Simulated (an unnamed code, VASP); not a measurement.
# Sc2SiSe: VASP beside the unnamed code

```
Sc Si Se
1.0
     1.92055    1.10883    6.45552
    -1.92055    1.10883    6.45552
     0.00000   -2.21766    6.45552
Sc Si Se
2 1 1
Direct
  0.24565 0.24565 0.24565
  0.75435 0.75435 0.75435
  0.50000 0.50000 0.50000
  0.00000 0.00000 0.00000
```

Change from the starting cell: species swapped into the SrHfN2 type (R-3m, No. 166).

Alike in both runs: functional PBE; k mesh 12 × 12 × 12; occupations gaussian, width 0.1 eV; no spin polarisation.

The unnamed code relaxed the structure, and its values are those at the end. VASP's run is a single point on that final structure, the one shown.

|  | VASP | unnamed code |
| --- | --- | --- |
| version | VASP 6.6.1 | unnamed code |
| potentials or method | VASP PAW PBE potentials, release 64 (Sc_sv, Si, Se) | scalar-relativistic, plane waves, PAW |
| plane-wave cutoff (eV) | 520 | 420 |
| valence electrons in the cell | 32 | 42 |

VASP gave:

```
gap on the k mesh at the Fermi level (eV) : none
pressure (GPa)                            : 0.2
```

**Question.** Which values does the unnamed code return?

**Answer.** gap on the k mesh at the Fermi level (eV): none; pressure (GPa): 0.0.

A gap of «none» marks a metal or a gap that the smearing closes. The functional is the same, so the differences come from potentials, cutoffs and numerics. VASP's potentials hold 32 valence electrons a cell and the unnamed code's 42, so a difference there can come from the potentials and not from the codes.

Run times:

|  | VASP | unnamed code |
| --- | --- | --- |
| wall time | not given | 102 s |
| run on | 1 core | 1 thread |
| processor | Intel Xeon 6975P-C (Granite Rapids) | Arm Neoverse V2 |
| launch command | `mpirun -np 1 vasp_std > vasp.out` | `dft run input.yaml --threads 1 --pin off --max-ram 2560MiB --backend cpu --events-out ev --progress --plain --runs-dir out` |

Each run was timed once on a host shared with other jobs, which can slow it. The unnamed code's time covers its whole relaxation, of 4 steps. The unnamed code was a development build. These times show the scale of the cost.
